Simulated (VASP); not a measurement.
# SiGe3 (P1) in VASP: single point with r2SCAN

Aim: the single point of SiGe3 with r2SCAN.

Everything below comes from runs of VASP 6.6.1. Logs are shortened: lines on timing, memory, paths and dates and some standing lists are left out, and cuts for length are marked.

## 1. The cell of the first run

The typed cell holds 16 atoms: a = 7.940 Å, b = 7.940 Å, c = 5.594 Å, α = 90.00°, β = 90.00°, γ = 90.00°.

## 2. Single point, r2SCAN

File POSCAR:

```
SiGe3
1.0
    7.9398154072      0.0000000000      0.0000000000
    0.0000000000      7.9398154072      0.0000000000
    0.0000000000      0.0000000000      5.5939547077
Si Ge
4 12
Direct
    0.0071746000     -0.0123271128      0.0176898107
   -0.0102628331      0.4874746832      0.0074031704
    0.5144865202      0.0109646126     -0.0021898640
    0.5353798271      0.5121931420      0.0102385527
   -0.0090356005      0.2670444955      0.2465379275
    0.2402739739      0.2555068218      0.5167741162
    0.2561325290     -0.0106756890      0.7663935845
   -0.0177943684      0.7276902174      0.2308279326
    0.2529387520      0.7393809174      0.4988688943
    0.2444393100      0.5079477032      0.7576845401
    0.4955675665      0.2444350278      0.2413508994
    0.7604059654      0.2510336699      0.5200195840
    0.7530501269      0.0021154144      0.7648815951
    0.5024445526      0.7537379263      0.2208425103
    0.7564554957      0.7488351675      0.4792970519
    0.7470331104      0.5136033763      0.7437058785
```

File INCAR.step1:

```
PREC     = Accurate       # precision mode
ENCUT    = 520            # plane-wave cutoff, eV
ISMEAR   = -1             # smearing method
SIGMA    = 0.146          # smearing width, eV
LREAL    = Auto         
LASPH    = True           # aspherical terms in the spheres
NELM     = 80             # most SCF steps
NBANDS   = 106            # bands
GGA      = PE             # functional
ALGO     = Normal         # electronic algorithm
EDIFF    = 1E-4           # SCF threshold, eV
LWAVE    = True           # write WAVECAR
LCHARG   = False          # write CHGCAR
```

File INCAR.step2:

```
PREC     = Accurate       # precision mode
ENCUT    = 520            # plane-wave cutoff, eV
EDIFF    = 1E-7           # SCF threshold, eV
ISMEAR   = -1             # smearing method
SIGMA    = 0.146          # smearing width, eV
LREAL    = Auto         
LASPH    = True           # aspherical terms in the spheres
NELM     = 80             # most SCF steps
ALGO     = Normal         # electronic algorithm
ISIF     = 2              # what is computed and relaxed
LWAVE    = False          # write WAVECAR
LCHARG   = True           # write CHGCAR
METAGGA  = R2SCAN         # meta-GGA
LMIXTAU  = True         
LELF     = True           # ELF
LVHAR    = True         
NBANDS   = 106            # bands
ISTART   = 1
```

File KPOINTS:

```
regular mesh
0
Gamma
  2 2 2
```

Potentials or basis: VASP PAW PBE potentials, release 64 (Si, Ge_d).

On the command line:

```console
$ cat potpaw_PBE.64/Si/POTCAR potpaw_PBE.64/Ge_d/POTCAR > POTCAR
$ cp INCAR.step1 INCAR
$ mpirun -np 1 vasp_std > vasp.out
$ cp INCAR.step2 INCAR
$ mpirun -np 1 vasp_std > vasp.out
```

OUTCAR:

```text
PREC = Accurate
   ENCUT = 520
   EDIFF = 1E-7
   ISMEAR = -1
   LREAL = Auto
   LASPH = True
   NELM = 80
   ISIF = 2
   METAGGA = R2SCAN
   ISTART = 1

 ion  position               nearest neighbor table
   1  0.007  0.988  0.018-   8 2.39   7 2.43  13 2.47   5 2.56
   2  0.990  0.487  0.007-   5 2.20   8 2.28  16 2.44  10 2.46
   3  0.514  0.011  0.998-  13 2.30  11 2.31  14 2.40   7 2.43
   4  0.535  0.512  0.010-  16 2.25  14 2.27  11 2.51  10 2.71
   5  0.991  0.267  0.247-   2 2.20  12 2.39   6 2.49   1 2.56
   6  0.240  0.256  0.517-  10 2.42   5 2.49   7 2.54  11 2.55
[... 8 lines left out ...]
  15  0.756  0.749  0.479-   8 2.27  16 2.38  14 2.48  13 2.57
  16  0.747  0.514  0.744-   4 2.25  15 2.38  12 2.43   2 2.44

  LATTYP: Found a simple tetragonal cell.
 ALAT       =     7.9398154072
 C/A-ratio  =     0.7045446803

  Lattice vectors:

 A1 = (   7.9398154072,   0.0000000000,   0.0000000000)
 A2 = (   0.0000000000,   7.9398154072,   0.0000000000)
 A3 = (   0.0000000000,   0.0000000000,   5.5939547077)

Analysis of symmetry for initial positions (statically):
=====================================================================
 Subroutine PRICEL returns:
 Original cell was already a primitive cell.

 Routine SETGRP: Setting up the symmetry group for a
 simple tetragonal supercell.

 Subroutine GETGRP returns: Found  1 space group operations
 (whereof  1 operations were pure point group operations)
 out of a pool of 16 trial point group operations.

The static configuration has the point symmetry C_1 .

Analysis of symmetry for dynamics (positions and initial velocities):
=====================================================================
 Subroutine PRICEL returns:
 Original cell was already a primitive cell.

 Routine SETGRP: Setting up the symmetry group for a
 simple tetragonal supercell.

 Subroutine GETGRP returns: Found  1 space group operations
 (whereof  1 operations were pure point group operations)
 out of a pool of 16 trial point group operations.

The dynamic configuration has the point symmetry C_1 .

 Subroutine INISYM returns: Found  1 space group operations
 (whereof  1 operations are pure point group operations),
 and found     1 'primitive' translations

----------------------------------------------------------------------------------------
[... 106 lines left out ...]
   EDIFFG = 0.1E-05   stopping-criterion for IOM
   NSW    =      0    number of steps for IOM
   IBRION =     -1    ionic relax: 0-MD 1-quasi-New 2-CG
   NFREE  =      0    steps in history (QN), initial steepest desc. (CG)
   ISIF   =      2    stress and relaxation
   ISYM   =      2    0-nonsym 1-usesym 2-fastsym
   POTIM  = 0.5000    time-step for ionic-motion
   TEBEG  =    0.0;   TEEND  =   0.0 temperature during run
   PSTRESS=    0.0 pullay stress
   NELECT =     184.0000    total number of electrons
   NUPDOWN=      -1.0000    fix difference up-down
   EMIN   =  10.00;   EMAX   =-10.00  energy-range for DOS
   EFERMI =   0.00;   METHOD = LEGACY
   ISMEAR =    -1;   SIGMA  =   0.15  broadening in eV -4-tet -1-fermi 0-gaus
   EFERMI_NEDOS =   21; number of points for ismear=-14 and -15
   IALGO  =     38    algorithm
   IMIX   =      4    mixing-type and parameters
     AMIX     =   0.40;   BMIX     =  1.00
     AMIX_MAG =   1.60;   BMIX_MAG =  1.00
  volume/ion in A,a.u.               =      22.04       148.74
  Fermi-wavevector in a.u.,A,eV,Ry     =   1.317956  2.490575 23.633422  1.737008
  Thomas-Fermi vector in A             =   2.447960
   LORBIT       =      0    0 simple, 1 ext, 2 COOP (PROOUT), +10 PAW based schemes
   METAGGA = R2SCAN    functional components
   LHFCALC =     F    Hartree Fock is set to
   AEXX    =    0.0000 exact exchange contribution
   IVDW    =     0    specifies the selected vdW correction
   LEPSILON=     F    determine dielectric tensor
   LRPA    =     F    only Hartree local field effects (RPA)
 non-spin polarized calculation
  energy-cutoff  :      520.00
  volume of cell :      352.65
 maximum number of plane-waves:      9512
 NGX is ok and might be reduce to    60
   NGX = 29   NGY = 29   NGZ = 21

 number of electron     184.0000044 magnetization

 Free energy of the ion-electron system (eV)
  ---------------------------------------------------
  ext. energy  EPLUGINS =         0.00000000
  ---------------------------------------------------
  free energy    TOTEN  =      -198.90143241 eV

  energy without entropy =     -198.75053034  energy(sigma->0) =     -198.82598137

 E-fermi :   5.2551     XC(G=0): -10.5906

 val. band max:        5.2343320032   @ k =   0.0000   0.0000   0.5000
 cond. band min:       5.3793842372   @ k =   0.0000   0.0000   0.0000
 fundamental gap:      0.1450522340
 Fermi energy:         5.2550689889

 k-point     1 :       0.0000    0.0000    0.0000
  band No.  band energies     occupation
      1     -20.5382      2.00000
      2     -20.4657      2.00000
      3     -20.4337      2.00000
      4     -20.4097      2.00000
      5     -20.3941      2.00000
      6     -20.3877      2.00000
[... 845 lines left out ...]
    103       9.6366      0.00000
    104       9.7404      0.00000
 [bands above 104 left out]

------------------------ aborting loop because EDIFF is reached ----------------------------------------

  FORCE on cell =-STRESS in cart. coord.  units (eV):
  Direction    XX          YY          ZZ          XY          YZ          ZX
  --------------------------------------------------------------------------------------
  -------------------------------------------------------------------------------------
  Total        0.2492313      7.5963304      2.5104653     -0.6453557     -0.7820209     -6.3356569
  in kB        1.1323311     34.5123612     11.4057817     -2.9320407     -3.5529508    -28.7847510
  external PRESSURE =      15.6834913 kB  Pullay stress =       0.0000000 kB

 VOLUME and BASIS-vectors are now :
 -----------------------------------------------------------------------------
  energy-cutoff  :      520.00
  volume of cell :      352.65
      direct lattice vectors                 reciprocal lattice vectors
     7.939815407  0.000000000  0.000000000     0.125947512  0.000000000  0.000000000
     0.000000000  7.939815407  0.000000000     0.000000000  0.125947512  0.000000000
     0.000000000  0.000000000  5.593954708     0.000000000  0.000000000  0.178764408

 POSITION                                       TOTAL-FORCE (eV/Angst)
 -----------------------------------------------------------------------------------
      0.05696      7.84194      0.09896        -0.379327      0.779644     -0.204612
      7.85833      3.87046      0.04141         0.445003      1.285551     -2.222602
      4.08493      0.08706      5.58170        -1.033324     -0.881788     -0.129204
      4.25082      4.06672      0.05727        -2.631041     -1.679091     -0.137043
      7.86807      2.12028      1.37912         0.640901     -2.949516      0.928667
      1.90773      2.02868      2.89081         0.432671     -0.550942     -0.488925
[... 8 lines left out ...]
      6.00612      5.94561      2.68117        -1.554754      1.068908      1.300213
      5.93130      4.07792      4.16026         1.152255     -0.711385     -0.400619
 -----------------------------------------------------------------------------------
    total drift:                                0.000959      0.000727      0.005259

  FREE ENERGIE OF THE ION-ELECTRON SYSTEM (eV)
  ---------------------------------------------------
  free  energy   TOTEN  =      -198.9014324068 eV

  energy  without entropy=     -198.7505303369  energy(sigma->0) =     -198.82598137
```

OUTCAR.step1:

```text
PREC = Accurate
   ENCUT = 520
   ISMEAR = -1
   LREAL = Auto
   LASPH = True
[... 1106 lines left out ...]
      7.86807      2.12028      1.37912         0.607247     -2.851124      0.775465
      1.90773      2.02868      2.89081         0.415144     -0.580372     -0.427514
[... 8 lines left out ...]
      6.00612      5.94561      2.68117        -1.532156      1.077981      1.279426
      5.93130      4.07792      4.16026         1.109579     -0.629226     -0.405733
 -----------------------------------------------------------------------------------
    total drift:                                0.003861      0.009258      0.004339

  FREE ENERGIE OF THE ION-ELECTRON SYSTEM (eV)
  ---------------------------------------------------
  free  energy   TOTEN  =       -73.1671198572 eV

  energy  without entropy=      -72.9750461104  energy(sigma->0) =      -73.07108298
```

It took 52 min on 1 thread of Intel Xeon 8259CL, shared host; peak memory 0.53 GiB.

What came out:

* Free energy: -198.9014 eV
* Pressure: 1.6 GPa
* Largest force: 3.158 eV/Å
* Band gap on the k mesh: zero (bands 92 and 93 overlap by 0.15 eV)

Forces on the atoms (eV/Å):
```
Si  -0.379  0.780 -0.205
Si   0.445  1.286 -2.223
Si  -1.033 -0.882 -0.129
Si  -2.631 -1.679 -0.137
Ge   0.641 -2.950  0.929
Ge   0.433 -0.551 -0.489
Ge  -0.197  0.463 -0.458
Ge   2.153  1.233  0.330
Ge  -0.439  0.919 -0.967
Ge   0.976 -0.812  1.302
Ge   0.480  1.499  1.102
Ge  -1.264  0.165 -0.595
Ge   1.373 -0.616 -0.656
Ge  -0.155  0.788  1.296
Ge  -1.555  1.069  1.300
Ge   1.152 -0.711 -0.401
```

Stress tensor (GPa, compression positive):
```
 0.11 -0.29 -2.88
-0.29  3.45 -0.36
-2.88 -0.36  1.14
```

Levels at points of the mesh, in eV from the Fermi level:
| k point | band 90 | band 91 | band 92 | band 93 | band 94 | band 95 |
| --- | --- | --- | --- | --- | --- | --- |
| (0.00, 0.00, 0.00) | -0.62 | -0.43 | 0.12 | 0.22 | 0.31 | 0.59 |
| (0.50, 0.00, 0.00) | -1.93 | -0.84 | -0.74 | 0.73 | 0.95 | 1.46 |
| (0.00, 0.50, 0.00) | -2.02 | -0.52 | -0.15 | 1.00 | 1.11 | 1.48 |
| (0.50, 0.50, 0.00) | -2.15 | -2.04 | -1.91 | 0.61 | 0.84 | 0.93 |
| (0.00, 0.00, 0.50) | -1.45 | -1.24 | -1.05 | -0.02 | 0.27 | 0.52 |
| (0.50, 0.00, 0.50) | -1.88 | -1.79 | -1.73 | 1.25 | 1.42 | 1.70 |
| (0.00, 0.50, 0.50) | -1.80 | -1.74 | -1.51 | 1.42 | 1.58 | 1.73 |
| (0.50, 0.50, 0.50) | -1.60 | -1.39 | -1.20 | 1.54 | 1.68 | 1.89 |

Caveat: the k points lie up to 0.56 Å⁻¹ apart; the atoms stand as in a frame of molecular dynamics; semilocal functionals underestimate gaps, and a narrow one can read as zero; the PAW data sets were made with another functional, which shifts forces and pressure a little.

The gap in the log of VASP goes by the Fermi energy; the results here count the filled bands.